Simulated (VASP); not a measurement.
Write the native input for VASP 6.6.1 that does the following.

```
Task                   : single point
Functional             : PBE
Potentials or basis    : VASP PAW PBE potentials, release 64 (F, I, Li_sv)
Cutoff                 : 520 eV
k mesh                 : 6 × 6 × 6
Occupations            : gaussian, width 0.01 eV
Spin                   : no spin polarisation
Dipole correction      : no
Further INCAR settings : ALGO = Normal; EDIFF = 1e-06; NBANDS = 18
```

The structure of Li2IF lies in POSCAR:

```
Li2IF
1.0
    1.9044191746      1.0995169231      5.8813201777
   -1.9044191746      1.0995169231      5.8813201777
    0.0000000000     -2.1990338462      5.8813201777
F I Li
1 1 2
Direct
    1.0000000000      0.0000000000      0.0000000000
    0.5000000000      0.5000000000      0.5000000000
    0.2712904828      0.2712904828      0.2712904828
    0.7287095172      0.7287095172      0.7287095172
```

These files were run (other wordings do the same):

INCAR

```
SYSTEM = Li2IF
PREC     = Accurate       ! precision mode
ENCUT    = 520            ! plane-wave cutoff, eV
EDIFF    = 1E-6           ! SCF threshold, eV
ISMEAR   = 0              ! smearing method
SIGMA    = 0.01           ! smearing width, eV
LREAL    = .False.        ! projectors in reciprocal space
LASPH    = .True.         ! aspherical terms in the spheres
NELM     = 100            ! most SCF steps
ALGO     = Normal         ! electronic algorithm
ISIF     = 2              ! what is computed and relaxed
LWAVE    = .False.        ! write WAVECAR
LCHARG   = .True.         ! write CHGCAR
GGA      = PE             ! functional
LELF     = .True.         ! ELF
LVHAR    = .True.       
NBANDS   = 18             ! bands
```

KPOINTS

```
regular mesh
0
Gamma
  6 6 6
  0 0 0
```

Potentials or basis: VASP PAW PBE potentials, release 64 (F, I, Li_sv).

The run is started by

```bash
$ cat potpaw_PBE.64/F/POTCAR potpaw_PBE.64/I/POTCAR potpaw_PBE.64/Li_sv/POTCAR > POTCAR
$ mpirun -np 1 vasp_std > vasp.out
```

It gave:

The largest force is 0.032 eV/Å. The band gap on the k mesh is 2.01 eV.

Caveat: spin-orbit coupling is left out, which moves the levels of the heavy elements.

Run time: 89 s on 1 thread of Intel Xeon 8481C, with other jobs on the host, peak memory 0.33 GiB.
